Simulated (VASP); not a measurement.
# MoSe2 in VASP: a series of runs

MoSe2 is run at these levels: PBE+D3(BJ); tasks: single point.

Program: VASP 6.6.1. These are calculated values, not measurements. Logs are shortened: lines on timing, memory, paths and dates and some standing lists are left out, and cuts for length are marked.

## (1) The cell of the first run

The cell holds a slab with vacuum, 3 atoms: a = 3.072 Å, b = 3.072 Å, c = 32.000 Å, α = 90.00°, β = 90.00°, γ = 120.00°.

## (2) Single point, PBE+D3(BJ)

INCAR

```
SYSTEM = MoSe2
ALGO     = Normal         ! electronic algorithm
DIPOL    = 0.5 0.5 0.500
EDIFF    = 1E-6           ! SCF threshold, eV
ENCUT    = 400            ! plane-wave cutoff, eV
GGA      = PE             ! functional
GGA_COMPAT= .False.      
IDIPOL   = 3            
ISIF     = 2              ! what is computed and relaxed
ISMEAR   = 0              ! smearing method
IVDW     = 12             ! dispersion correction
LASPH    = .True.         ! aspherical terms in the spheres
LCHARG   = .False.        ! write CHGCAR
LDIPOL   = .True.       
LREAL    = .False.        ! projectors in reciprocal space
LWAVE    = .False.        ! write WAVECAR
NBANDS   = 20             ! bands
NELM     = 120            ! most SCF steps
NELMDL   = -8           
PREC     = Accurate       ! precision mode
SIGMA    = 0.1            ! smearing width, eV
```

KPOINTS

```
k-points
0
Gamma
  15 15 1
  0 0 0
```

POSCAR

```
MoSe2
1.0
    3.0720000000      0.0000000000      0.0000000000
   -1.5360000000      2.6604300404      0.0000000000
    0.0000000000      0.0000000000     32.0000000000
Mo Se
1 2
Direct
    0.0000000000      0.0000000000      0.5000000000
    0.3333333333      0.6666666667      0.5554218750
    0.6666666667      0.3333333333      0.4445781250
```

Potentials or basis: VASP PAW PBE potentials, release 64 (Mo_sv, Se).

Started as:

```
$ cat potpaw_PBE.64/Mo_sv/POTCAR potpaw_PBE.64/Se/POTCAR > POTCAR
$ mpirun -np 1 vasp_std > vasp.out
```

OUTCAR:

```text
SYSTEM = MoSe2
   EDIFF = 1E-6
   ENCUT = 400
   GGA = PE
   ISIF = 2
   ISMEAR = 0
   IVDW = 12
   LASPH = .True.
   LREAL = .False.
   NELM = 120
   NELMDL = -8
   PREC = Accurate
 IVDW          = 12

 ion  position               nearest neighbor table
   1  0.000  0.000  0.500-   2 2.51   3 2.51   2 2.51   3 2.51   3 2.51   2 2.51
   2  0.333  0.667  0.555-   1 2.51   1 2.51   1 2.51
   3  0.667  0.333  0.445-   1 2.51   1 2.51   1 2.51

  LATTYP: Found a hexagonal cell.
 ALAT       =     3.0720000000
 C/A-ratio  =    10.4166666667

  Lattice vectors:

 A1 = (   3.0720000000,   0.0000000000,   0.0000000000)
 A2 = (  -1.5360000000,   2.6604300404,   0.0000000000)
 A3 = (   0.0000000000,   0.0000000000,  32.0000000000)

Analysis of symmetry for initial positions (statically):
=====================================================================
 Subroutine PRICEL returns:
 Original cell was already a primitive cell.

 Routine SETGRP: Setting up the symmetry group for a
 hexagonal supercell.

 Subroutine GETGRP returns: Found 12 space group operations
 (whereof 12 operations were pure point group operations)
 out of a pool of 24 trial point group operations.

The static configuration has the point symmetry D_3d.

Analysis of symmetry for dynamics (positions and initial velocities):
=====================================================================
 Subroutine PRICEL returns:
 Original cell was already a primitive cell.

 Routine SETGRP: Setting up the symmetry group for a
 hexagonal supercell.

 Subroutine GETGRP returns: Found 12 space group operations
 (whereof 12 operations were pure point group operations)
 out of a pool of 24 trial point group operations.

The dynamic configuration has the point symmetry D_3d.

 Subroutine INISYM returns: Found 12 space group operations
 (whereof 12 operations are pure point group operations),
 and found     1 'primitive' translations

----------------------------------------------------------------------------------------

                                     Primitive cell

  volume of cell :     261.5309

  direct lattice vectors                    reciprocal lattice vectors
     3.072000000  0.000000000  0.000000000     0.325520833  0.187939541  0.000000000
    -1.536000000  2.660430040  0.000000000     0.000000000  0.375879082  0.000000000
     0.000000000  0.000000000 32.000000000     0.000000000  0.000000000  0.031250000

  length of vectors
     3.072000000  3.072000000 32.000000000     0.375879082  0.375879082  0.031250000

  position of ions in fractional coordinates (direct lattice)
     0.000000000  0.000000000  0.500000000
     0.333333333  0.666666667  0.555421875
     0.666666667  0.333333333  0.444578125

  ion indices of the primitive-cell ions
   primitive index   ion index
                 1           1
                 2           2
                 3           3

----------------------------------------------------------------------------------------

 KPOINTS: k-points

Automatic generation of k-mesh.
 Grid dimensions read from file:
 generate k-points for:   15   15    1

 Generating k-lattice:

  Cartesian coordinates                     Fractional coordinates (reciprocal lattice)
     0.021701389  0.012529303  0.000000000     0.066666667  0.000000000  0.000000000
     0.000000000  0.025058605  0.000000000     0.000000000  0.066666667  0.000000000
     0.000000000  0.000000000  0.031250000     0.000000000  0.000000000  1.000000000

  Length of vectors
     0.025058605  0.025058605  0.031250000

  Shift w.r.t. Gamma in fractional coordinates (k-lattice)
     0.000000000  0.000000000  0.000000000

 Subroutine IBZKPT returns following result:
 ===========================================

 Found     27 irreducible k-points:

 Following reciprocal coordinates:
            Coordinates               Weight
  0.000000  0.000000  0.000000      1.000000
  0.066667  0.000000  0.000000      6.000000
  0.133333 -0.000000  0.000000      6.000000
  0.200000  0.000000  0.000000      6.000000
  0.266667 -0.000000  0.000000      6.000000
  0.333333  0.000000  0.000000      6.000000
[... 16 lines left out ...]
  0.333333  0.200000  0.000000     12.000000
  0.400000  0.200000  0.000000      6.000000
 [... further k-points ...]
   k-points           NKPTS =     27   k-points in BZ     NKDIM =     27   number of bands    NBANDS=     20
   number of dos      NEDOS =    301   number of ions     NIONS =      3
   total plane-waves  NPLWV =  84000
   dimension x,y,z NGX =    20 NGY =   20 NGZ =  210
   dimension x,y,z NGXF=    40 NGYF=   40 NGZF=  420
   ions per type =               1   2
   NGX,Y,Z   is equivalent  to a cutoff of  10.82, 10.82, 10.91 a.u.
   NGXF,Y,Z  is equivalent  to a cutoff of  21.65, 21.65, 21.82 a.u.
 SYSTEM =  MoSe2
   PREC   = accura    normal or accurate (medium, high low for compatibility)
   ISTART =      0    job   : 0-new  1-cont  2-samecut
   ICHARG =      2    charge: 1-file 2-atom 10-const
   ISPIN  =      1    spin polarized calculation?
   LNONCOLLINEAR =      F non collinear calculations
   LSORBIT =      F    spin-orbit coupling
   LASPH  =      T    aspherical Exc in radial PAW
   ENCUT  =  400.0 eV  29.40 Ry    5.42 a.u.   5.01  5.01 52.18*2*pi/ulx,y,z
   NELM   =    120;   NELMIN=  2; NELMDL= -8     # of ELM steps
   EDIFF  = 0.1E-05   stopping-criterion for ELM
   LREAL  =      F    real-space projection
[... 7 lines left out ...]
   TEBEG  =    0.0;   TEEND  =   0.0 temperature during run
   PSTRESS=    0.0 pullay stress
   NELECT =      26.0000    total number of electrons
   NUPDOWN=      -1.0000    fix difference up-down
   EMIN   =  10.00;   EMAX   =-10.00  energy-range for DOS
   EFERMI =   0.00;   METHOD = LEGACY
   ISMEAR =     0;   SIGMA  =   0.10  broadening in eV -4-tet -1-fermi 0-gaus
   EFERMI_NEDOS =   21; number of points for ismear=-14 and -15
   IALGO  =     38    algorithm
   IMIX   =      4    mixing-type and parameters
     AMIX     =   0.40;   BMIX     =  1.00
     AMIX_MAG =   1.60;   BMIX_MAG =  1.00
  volume/ion in A,a.u.               =      87.18       588.30
  Fermi-wavevector in a.u.,A,eV,Ry     =   0.758388  1.433146  7.825428  0.575153
  Thomas-Fermi vector in A             =   1.856948
   LORBIT       =      0    0 simple, 1 ext, 2 COOP (PROOUT), +10 PAW based schemes
   GGA     = PE    functional components
   LHFCALC =     F    Hartree Fock is set to
   AEXX    =    0.0000 exact exchange contribution
   IVDW    =    12    specifies the selected vdW correction
   LEPSILON=     F    determine dielectric tensor
   LRPA    =     F    only Hartree local field effects (RPA)
 non-spin polarized calculation
 Gauss-broadening in eV      SIGMA  =   0.10
  energy-cutoff  :      400.00
  volume of cell :      261.53
 maximum number of plane-waves:      4807
 NGX is ok and might be reduce to    20
   NGX =  9   NGY =  9   NGZ =105

 number of electron      26.0000010 magnetization

 dipolmoment           0.000000      0.000000     -0.000000 electrons x Angstroem

 Free energy of the ion-electron system (eV)
  ---------------------------------------------------
  ext. energy  EPLUGINS =         0.00000000
  ---------------------------------------------------
  free energy    TOTEN  =       -18.94427099 eV

  energy without entropy =      -18.94199069  energy(sigma->0) =      -18.94313084

 E-fermi :  -1.9798     XC(G=0):  -2.7245

 val. band max:       -2.0925808293   @ k =   0.2667   0.2667   0.0000
 cond. band min:      -1.9671089269   @ k =   0.2000   0.2000   0.0000
 fundamental gap:      0.1254719024
 Fermi energy:        -1.9797698978

 k-point     1 :       0.0000    0.0000    0.0000
  band No.  band energies     occupation
      1     -63.2358      2.00000
      2     -37.4880      2.00000
      3     -37.1112      2.00000
      4     -37.1112      2.00000
      5     -17.5417      2.00000
      6     -16.6900      2.00000
[... 12 lines left out ...]
     19       2.1090      0.00000
     20       2.6457      0.00000

 k-point     2 :       0.0667    0.0000    0.0000
  band No.  band energies     occupation
      1     -63.2332      2.00000
      2     -37.4833      2.00000
      3     -37.1344      2.00000
      4     -37.1165      2.00000
      5     -17.4594      2.00000
      6     -16.6397      2.00000
[... 12 lines left out ...]
     19       2.2389      0.00000
     20       2.7416      0.00000

 k-point     3 :       0.1333   -0.0000    0.0000
  band No.  band energies     occupation
      1     -63.2261      2.00000
      2     -37.4701      2.00000
      3     -37.1987      2.00000
      4     -37.1311      2.00000
      5     -17.2179      2.00000
      6     -16.4921      2.00000
[... 12 lines left out ...]
     19       2.5564      0.00000
     20       3.0256      0.00000

 k-point     4 :       0.2000    0.0000    0.0000
  band No.  band energies     occupation
      1     -63.2155      2.00000
      2     -37.4505      2.00000
      3     -37.2922      2.00000
      4     -37.1525      2.00000
      5     -16.8341      2.00000
      6     -16.2564      2.00000
[... 12 lines left out ...]
     19       3.0621      0.00000
     20       3.4946      0.00000

 k-point     5 :       0.2667   -0.0000    0.0000
  band No.  band energies     occupation
      1     -63.2033      2.00000
      2     -37.4287      2.00000
      3     -37.3972      2.00000
      4     -37.1771      2.00000
      5     -16.3458      2.00000
      6     -15.9450      2.00000
[... 12 lines left out ...]
     19       3.7233      0.00000
     20       4.1463      0.00000

 k-point     6 :       0.3333    0.0000    0.0000
  band No.  band energies     occupation
      1     -63.1916      2.00000
      2     -37.4985      2.00000
      3     -37.4057      2.00000
      4     -37.2004      2.00000
      5     -15.8516      2.00000
      6     -15.5457      2.00000
[... 12 lines left out ...]
     19       4.2901      0.00000
     20       4.5630      0.00000

 k-point     7 :       0.4000   -0.0000    0.0000
  band No.  band energies     occupation
      1     -63.1825      2.00000
      2     -37.5754      2.00000
      3     -37.3887      2.00000
      4     -37.2186      2.00000
      5     -15.5045      2.00000
      6     -15.0544      2.00000
[... 12 lines left out ...]
     19       4.5004      0.00000
     20       4.8825      0.00000
[... 277 lines left out ...]
 k-point    20 :       0.4000    0.1333    0.0000
  band No.  band energies     occupation
      1     -63.1751      2.00000
      2     -37.5904      2.00000
      3     -37.3751      2.00000
      4     -37.2826      2.00000
      5     -15.1623      2.00000
      6     -14.6478      2.00000
[... 12 lines left out ...]
     19       4.7420      0.00000
     20       6.0840      0.00000

 k-point    21 :       0.2000    0.2000    0.0000
  band No.  band energies     occupation
      1     -63.1888      2.00000
      2     -37.4754      2.00000
      3     -37.4011      2.00000
      4     -37.2545      2.00000
      5     -15.6503      2.00000
      6     -15.5358      2.00000
[... 12 lines left out ...]
     19       4.6719      0.00000
     20       5.1664      0.00000

 k-point    22 :       0.2667    0.2000    0.0000
  band No.  band energies     occupation
      1     -63.1802      2.00000
      2     -37.5223      2.00000
      3     -37.3851      2.00000
      4     -37.2986      2.00000
      5     -15.2649      2.00000
      6     -15.1349      2.00000
[... 12 lines left out ...]
     19       5.0139      0.00000
     20       5.2170      0.00000

 k-point    23 :       0.3333    0.2000    0.0000
  band No.  band energies     occupation
      1     -63.1743      2.00000
      2     -37.5517      2.00000
      3     -37.3741      2.00000
      4     -37.3309      2.00000
      5     -15.0464      2.00000
      6     -14.7346      2.00000
[... 12 lines left out ...]
     19       4.8174      0.00000
     20       5.9221      0.00000

 k-point    24 :       0.4000    0.2000    0.0000
  band No.  band energies     occupation
      1     -63.1723      2.00000
      2     -37.5615      2.00000
      3     -37.3700      2.00000
      4     -37.3429      2.00000
      5     -14.9644      2.00000
      6     -14.5745      2.00000
[... 12 lines left out ...]
     19       4.6592      0.00000
     20       6.6614      0.00000

 [... further k-points ...]

------------------------ aborting loop because EDIFF is reached ----------------------------------------

 vacuum level on the upper side and lower side of the slab       (xc-potential included)        -0.007        -0.007

 Edisp (eV)   -1.16769

 E8    (eV) :    -0.5357

  FORCE on cell =-STRESS in cart. coord.  units (eV):
  Direction    XX          YY          ZZ          XY          YZ          ZX
  --------------------------------------------------------------------------------------
  -------------------------------------------------------------------------------------
  Total       4.62039     4.62039     1.81790     0.00000    -0.00000     0.00000
  in kB      28.30519    28.30519    11.13674     0.00000    -0.00000     0.00000
  external pressure =       22.58 kB  Pullay stress =        0.00 kB

 VOLUME and BASIS-vectors are now :
 -----------------------------------------------------------------------------
  energy-cutoff  :      400.00
  volume of cell :      261.53
      direct lattice vectors                 reciprocal lattice vectors
     3.072000000  0.000000000  0.000000000     0.325520833  0.187939541  0.000000000
    -1.536000000  2.660430040  0.000000000     0.000000000  0.375879082  0.000000000
     0.000000000  0.000000000 32.000000000     0.000000000  0.000000000  0.031250000

 POSITION                                       TOTAL-FORCE (eV/Angst)
 -----------------------------------------------------------------------------------
      0.00000      0.00000     16.00000         0.000000      0.000000      0.000000
     -0.00000      1.77362     17.77350        -0.000000     -0.000000      0.548415
      1.53600      0.88681     14.22650         0.000000      0.000000     -0.548415
 -----------------------------------------------------------------------------------
    total drift:                                0.000000      0.000000      0.000000

  FREE ENERGIE OF THE ION-ELECTRON SYSTEM (eV)
  ---------------------------------------------------
  free  energy   TOTEN  =       -20.1119645359 eV

  energy  without entropy=      -20.1096842325  energy(sigma->0) =      -20.11082438

 vacuum level on the upper side and lower side of the slab         2.604         2.604
```

Run time: 5.2 min. Hardware: 1 thread of AMD EPYC 7R13, shared host; peak memory 0.3 GiB.

Results:

```
Free energy                : -20.1120 eV
Largest force              : 0.548 eV/Å
Band gap on the k mesh     : zero (bands 13 and 14 overlap by 0.25 eV)
Dispersion energy per atom : -0.389 eV
```

Forces in eV/Å, atoms in the order of the input:
```
Mo   0.000  0.000  0.000
Se   0.000  0.000  0.548
Se   0.000  0.000 -0.548
```

## (3) Single point, PBE+D3(BJ)

INCAR

```
PREC = Accurate ; ENCUT = 400
EDIFF = 1E-6 ; ISMEAR = 0
SIGMA = 0.1 ; LREAL = False
LASPH = True ; NELM = 120
ALGO = Normal ; ISIF = 2
LWAVE = False ; LCHARG = False
LDIPOL = True ; IDIPOL = 3
DIPOL = 0.5 0.5 0.500 ; GGA = PE
IVDW = 12 ; NBANDS = 20
GGA_COMPAT = False ; NELMDL = -8
```

KPOINTS

```
regular mesh
0
Gamma
  15 15 1
```

POSCAR

```
MoSe2
1.0
    3.0720000000      0.0000000000      0.0000000000
   -1.5360000000      2.6604300404      0.0000000000
    0.0000000000      0.0000000000     32.0000000000
Mo Se
1 2
Direct
    0.0000000000      0.0000000000      0.5000000000
    0.3333333333      0.6666666667      0.5577812500
    0.6666666667      0.3333333333      0.4422187500
```

Potentials or basis: VASP PAW PBE potentials, release 64 (Mo_sv, Se).

Started as:

```
$ cat potpaw_PBE.64/Mo_sv/POTCAR potpaw_PBE.64/Se/POTCAR > POTCAR
$ mpirun -np 1 vasp_std > vasp.out
```

Wall time 4.9 min (1 thread of AMD EPYC 7R13, shared host); peak memory 0.3 GiB.

It converged, with:

```yaml
Free_energy: -20.1043 eV
Largest_force: 0.602 eV/Å
Band_gap_on_the_k_mesh: zero (bands 13 and 14 overlap by 0.22 eV)
Dispersion_energy_per_atom: -0.382 eV
```

Forces on the atoms (eV/Å):
```
Mo   0.000  0.000  0.000
Se   0.000  0.000 -0.602
Se   0.000  0.000  0.602
```

Levels at points of the mesh, in eV from the Fermi level:
| k point | band 11 | band 12 | band 13 | band 14 | band 15 | band 16 |
| --- | --- | --- | --- | --- | --- | --- |
| (0.00, 0.00, 0.00) | -1.92 | -0.04 | -0.04 | 1.88 | 1.88 | 3.94 |

[end of part 1 of 2]

The gap in the log of VASP goes by the Fermi energy; the results here count the filled bands.